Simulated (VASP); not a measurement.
# Ge (Fd-3m) in VASP: a series of runs, part 2 of 2

VASP 6.6.1. The steps go on from the part before.

### 3 Relaxation of cell and atoms, PBEsol

Input file INCAR:

```
SYSTEM = Ge
  PREC = Accurate
  ENCUT = 600
  EDIFF = 1E-7
  ISMEAR = 0
  SIGMA = 0.1
  LREAL = .False.
  LASPH = .True.
  NELM = 100
  ALGO = Fast
  ISIF = 3
  LWAVE = .False.
  LCHARG = .False.
  GGA = PS
  IBRION = 2
  NSW = 80
  EDIFFG = -0.01
```

Input file KPOINTS:

```
Automatic mesh
0
Gamma
  12 12 12
  0 0 0
```

Input file POSCAR:

```
Ge
1.0
    0.0000000000      2.8378655627      2.8378655627
    2.8378655627      0.0000000000      2.8378655627
    2.8378655627      2.8378655627      0.0000000000
Ge
2
Direct
    0.0000000000      0.0000000000      0.0000000000
    0.2500000000      0.2500000000      0.2500000000
```

Potentials or basis: VASP PAW PBE potentials, release 64 (Ge_d).

Started as:

```console
$ cat potpaw_PBE.64/Ge_d/POTCAR > POTCAR
$ mpirun -np 1 vasp_std > vasp.out
```

OUTCAR:

```text
SYSTEM = Ge
   PREC = Accurate
   ENCUT = 600
   EDIFF = 1E-7
   ISMEAR = 0
   LREAL = .False.
   LASPH = .True.
   NELM = 100
   ISIF = 3
   GGA = PS
   IBRION = 2
   NSW = 80
   EDIFFG = -0.01

 ion  position               nearest neighbor table
   1  0.000  0.000  0.000-   2 2.46   2 2.46   2 2.46   2 2.46
   2  0.250  0.250  0.250-   1 2.46   1 2.46   1 2.46   1 2.46

  LATTYP: Found a face centered cubic cell.
 ALAT       =     5.6757311254

  Lattice vectors:

 A1 = (   0.0000000000,   2.8378655627,   2.8378655627)
 A2 = (   2.8378655627,   0.0000000000,   2.8378655627)
 A3 = (   2.8378655627,   2.8378655627,   0.0000000000)

Analysis of symmetry for initial positions (statically):
=====================================================================
 Subroutine PRICEL returns:
 Original cell was already a primitive cell.

 Routine SETGRP: Setting up the symmetry group for a
 face centered cubic supercell.

 Subroutine GETGRP returns: Found 48 space group operations
 (whereof 24 operations were pure point group operations)
 out of a pool of 48 trial point group operations.

The static configuration has the point symmetry T_d .
 The point group associated with its full space group is O_h .

Analysis of symmetry for dynamics (positions and initial velocities):
=====================================================================
 Subroutine PRICEL returns:
 Original cell was already a primitive cell.

 Routine SETGRP: Setting up the symmetry group for a
 face centered cubic supercell.

 Subroutine GETGRP returns: Found 48 space group operations
 (whereof 24 operations were pure point group operations)
 out of a pool of 48 trial point group operations.

The dynamic configuration has the point symmetry T_d .
 The point group associated with its full space group is O_h .

 Subroutine INISYM returns: Found 48 space group operations
 (whereof 24 operations are pure point group operations),
 and found     1 'primitive' translations

----------------------------------------------------------------------------------------

                                     Primitive cell

  volume of cell :      45.7094

  direct lattice vectors                    reciprocal lattice vectors
     0.000000000  2.837865563  2.837865563    -0.176188755  0.176188755  0.176188755
     2.837865563  0.000000000  2.837865563     0.176188755 -0.176188755  0.176188755
     2.837865563  2.837865563  0.000000000     0.176188755  0.176188755 -0.176188755

  length of vectors
     4.013347967  4.013347967  4.013347967     0.305167875  0.305167875  0.305167875

  position of ions in fractional coordinates (direct lattice)
     0.000000000  0.000000000  0.000000000
     0.250000000  0.250000000  0.250000000

  ion indices of the primitive-cell ions
   primitive index   ion index
                 1           1
                 2           2

----------------------------------------------------------------------------------------

 KPOINTS: Automatic mesh

Automatic generation of k-mesh.
 Grid dimensions read from file:
 generate k-points for:   12   12   12

 Generating k-lattice:

  Cartesian coordinates                     Fractional coordinates (reciprocal lattice)
    -0.014682396  0.014682396  0.014682396     0.083333333  0.000000000  0.000000000
     0.014682396 -0.014682396  0.014682396     0.000000000  0.083333333  0.000000000
     0.014682396  0.014682396 -0.014682396     0.000000000  0.000000000  0.083333333

  Length of vectors
     0.025430656  0.025430656  0.025430656

  Shift w.r.t. Gamma in fractional coordinates (k-lattice)
     0.000000000  0.000000000  0.000000000

 Subroutine IBZKPT returns following result:
 ===========================================

 Found     72 irreducible k-points:

 Following reciprocal coordinates:
            Coordinates               Weight
  0.000000  0.000000  0.000000      1.000000
  0.083333  0.000000  0.000000      8.000000
  0.166667  0.000000  0.000000      8.000000
  0.250000  0.000000  0.000000      8.000000
  0.333333  0.000000  0.000000      8.000000
  0.416667  0.000000  0.000000      8.000000
[... 16 lines left out ...]
  0.500000  0.166667  0.000000     24.000000
 -0.416667  0.166667  0.000000     24.000000
 [... further k-points ...]
   k-points           NKPTS =     72   k-points in BZ     NKDIM =     72   number of bands    NBANDS=     18
   number of dos      NEDOS =    301   number of ions     NIONS =      2
   total plane-waves  NPLWV =  32768
   dimension x,y,z NGX =    32 NGY =   32 NGZ =   32
   dimension x,y,z NGXF=    64 NGYF=   64 NGZF=   64
   ions per type =               2
   NGX,Y,Z   is equivalent  to a cutoff of  13.26, 13.26, 13.26 a.u.
   NGXF,Y,Z  is equivalent  to a cutoff of  26.51, 26.51, 26.51 a.u.
 SYSTEM =  Ge
   PREC   = accura    normal or accurate (medium, high low for compatibility)
   ISTART =      0    job   : 0-new  1-cont  2-samecut
   ICHARG =      2    charge: 1-file 2-atom 10-const
   ISPIN  =      1    spin polarized calculation?
   LNONCOLLINEAR =      F non collinear calculations
   LSORBIT =      F    spin-orbit coupling
   LASPH  =      T    aspherical Exc in radial PAW
   ENCUT  =  600.0 eV  44.10 Ry    6.64 a.u.   8.02  8.02  8.02*2*pi/ulx,y,z
   NELM   =    100;   NELMIN=  2; NELMDL= -5     # of ELM steps
   EDIFF  = 0.1E-06   stopping-criterion for ELM
   LREAL  =      F    real-space projection
   EDIFFG = -.1E-01   stopping-criterion for IOM
   NSW    =     80    number of steps for IOM
   IBRION =      2    ionic relax: 0-MD 1-quasi-New 2-CG
   NFREE  =      1    steps in history (QN), initial steepest desc. (CG)
   ISIF   =      3    stress and relaxation
   ISYM   =      2    0-nonsym 1-usesym 2-fastsym
   POTIM  = 0.5000    time-step for ionic-motion
   TEBEG  =    0.0;   TEEND  =   0.0 temperature during run
   PSTRESS=    0.0 pullay stress
   NELECT =      28.0000    total number of electrons
   NUPDOWN=      -1.0000    fix difference up-down
   EMIN   =  10.00;   EMAX   =-10.00  energy-range for DOS
   EFERMI =   0.00;   METHOD = LEGACY
   ISMEAR =     0;   SIGMA  =   0.10  broadening in eV -4-tet -1-fermi 0-gaus
   EFERMI_NEDOS =   21; number of points for ismear=-14 and -15
   IALGO  =     68    algorithm
   IMIX   =      4    mixing-type and parameters
     AMIX     =   0.40;   BMIX     =  1.00
     AMIX_MAG =   1.60;   BMIX_MAG =  1.00
  volume/ion in A,a.u.               =      22.85       154.23
  Fermi-wavevector in a.u.,A,eV,Ry     =   1.390355  2.627390 26.301244  1.933087
  Thomas-Fermi vector in A             =   2.514298
   LORBIT       =      0    0 simple, 1 ext, 2 COOP (PROOUT), +10 PAW based schemes
   GGA     = PS    functional components
   LHFCALC =     F    Hartree Fock is set to
   AEXX    =    0.0000 exact exchange contribution
   IVDW    =     0    specifies the selected vdW correction
   LEPSILON=     F    determine dielectric tensor
   LRPA    =     F    only Hartree local field effects (RPA)
 conjugate gradient relaxation of ions
 non-spin polarized calculation
 RMM-DIIS sequential band-by-band and
 Gauss-broadening in eV      SIGMA  =   0.10
  energy-cutoff  :      600.00
  volume of cell :       45.71
 maximum number of plane-waves:      1546
   NGX = 17   NGY = 17   NGZ = 17

 number of electron      28.0000020 magnetization

 Free energy of the ion-electron system (eV)
  ---------------------------------------------------
  ext. energy  EPLUGINS =         0.00000000
  ---------------------------------------------------
  free energy    TOTEN  =        -9.87396321 eV

  energy without entropy =       -9.87371173  energy(sigma->0) =       -9.87383747

 E-fermi :   4.7781     XC(G=0): -10.0838

 val. band max:        4.7693332889   @ k =   0.0000   0.0000   0.0000
 cond. band min:       4.8633035745   @ k =   0.5000   0.0000   0.0000
 fundamental gap:      0.0939702855
 Fermi energy:         4.7781425035

 k-point     1 :       0.0000    0.0000    0.0000
  band No.  band energies     occupation
      1     -19.9807      2.00000
      2     -19.9807      2.00000
      3     -19.9807      2.00000
      4     -19.9448      2.00000
      5     -19.9448      2.00000
      6     -19.7378      2.00000
[... 10 lines left out ...]
     17       7.2975      0.00000
     18       7.2977      0.00000
[... 466 lines left out ...]
      2     -20.0105      2.00000
      3     -19.9413      2.00000
      4     -19.8914      2.00000
      5     -19.8843      2.00000
      6     -19.7945      2.00000
[... 10 lines left out ...]
     17       9.4480      0.00000
     18      12.2511      0.00000

 [... further k-points ...]

------------------------ aborting loop because EDIFF is reached ----------------------------------------

  FORCE on cell =-STRESS in cart. coord.  units (eV):
  Direction    XX          YY          ZZ          XY          YZ          ZX
  --------------------------------------------------------------------------------------
  -------------------------------------------------------------------------------------
  Total       -0.0092590     -0.0092590     -0.0092590     -0.0000000      0.0000000      0.0000000
  in kB       -0.3245396     -0.3245396     -0.3245396     -0.0000000      0.0000000      0.0000000
  external PRESSURE =      -0.3245396 kB  Pullay stress =       0.0000000 kB

 VOLUME and BASIS-vectors are now :
 -----------------------------------------------------------------------------
  energy-cutoff  :      600.00
  volume of cell :       45.71
      direct lattice vectors                 reciprocal lattice vectors
     0.000000000  2.837865563  2.837865563    -0.176188755  0.176188755  0.176188755
     2.837865563  0.000000000  2.837865563     0.176188755 -0.176188755  0.176188755
     2.837865563  2.837865563  0.000000000     0.176188755  0.176188755 -0.176188755

 POSITION                                       TOTAL-FORCE (eV/Angst)
 -----------------------------------------------------------------------------------
      0.00000      0.00000      0.00000         0.000000      0.000000      0.000000
      1.41893      1.41893      1.41893        -0.000000     -0.000000     -0.000000
 -----------------------------------------------------------------------------------
    total drift:                               -0.000000      0.000000      0.000000

  FREE ENERGIE OF THE ION-ELECTRON SYSTEM (eV)
  ---------------------------------------------------
  free  energy   TOTEN  =        -9.8739632081 eV

  energy  without entropy=       -9.8737117250  energy(sigma->0) =       -9.87383747

 reached required accuracy - stopping structural energy minimisation
```

Wall time 51 s (1 thread of AMD EPYC 7R43 (Zen 3), shared host); peak memory 0.18 GiB.

What came out:

```
Free energy             : -9.8740 eV
Pressure after relaxing : 0.0 GPa
Band gap on the k mesh  : zero (filled and empty bands touch)
```

Final structure:
```
Ge
1.0
     0.00000    2.83787    2.83787
     2.83787    0.00000    2.83787
     2.83787    2.83787    0.00000
Ge
2
Cartesian
  0.0000 0.0000 0.0000
  1.4189 1.4189 1.4189
```

Caveat: the relaxation stopped at its first step, so nothing moved; the PAW data sets were made with another functional, which shifts forces and pressure a little.
